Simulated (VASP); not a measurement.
Crystal: FeMo.

```
CELL_PARAMETERS angstrom
0.00000 2.35164 2.35164
2.35164 0.00000 2.35164
2.35164 2.35164 0.00000
ATOMIC_POSITIONS crystal
Fe 0.00000 0.00000 0.00000
Mo 0.50000 0.50000 0.50000
```

```yaml
Program: VASP 6.6.1
Task: relaxation of cell and atoms
Functional: PBE
Potentials_or_basis: VASP PAW PBE potentials, release 64 (Fe, Mo_sv)
Cutoff: 600 eV
k_mesh: 6 × 6 × 6
Occupations: gaussian, width 0.1 eV
Spin: no spin polarisation
```

At the start: pressure 23.1 GPa; volume 13.01 Å³/atom.

Where does the relaxation end?

Over 4 steps the energy falls by 78.7 meV/atom and the volume is 14.19 Å³/atom (+9.1 %); space group Fm-3m (No. 225, to 0.1 Å) before and after.

The path:
```csv
step,energy change (eV),largest force (eV/Å),pressure (GPa),volume (Å³)
1,0.0000,0.0000,23.10,26.01
2,0.3452,0.0000,-25.50,33.72
3,-0.1569,0.0000,-1.01,28.50
4,-0.1573,0.0000,-0.08,28.39
```

Final structure:
```cif
data_structure
_symmetry_space_group_name_H-M 'P 1'
_symmetry_Int_Tables_number 1
_cell_length_a 3.4241
_cell_length_b 3.4241
_cell_length_c 3.4241
_cell_angle_alpha 60.000
_cell_angle_beta 60.000
_cell_angle_gamma 60.000
_cell_volume 28.39
loop_
_atom_site_label
_atom_site_type_symbol
_atom_site_fract_x
_atom_site_fract_y
_atom_site_fract_z
_atom_site_occupancy
Fe1 Fe 0.00000 0.00000 0.00000 1
Mo1 Mo 0.50000 0.50000 0.50000 1
```

Caveat: the k points lie up to 0.37 Å⁻¹ apart in the final cell, too coarse for converged energies and pressures of a metal; the run has no spin polarisation.

Timing: the PBE cell relaxation behind this (2 atoms in its input) took 65 s on one MPI rank of Intel Xeon 8259CL. Command: `mpirun -np 1 vasp_std > vasp.out`. The host was shared with other jobs, which can slow a run.
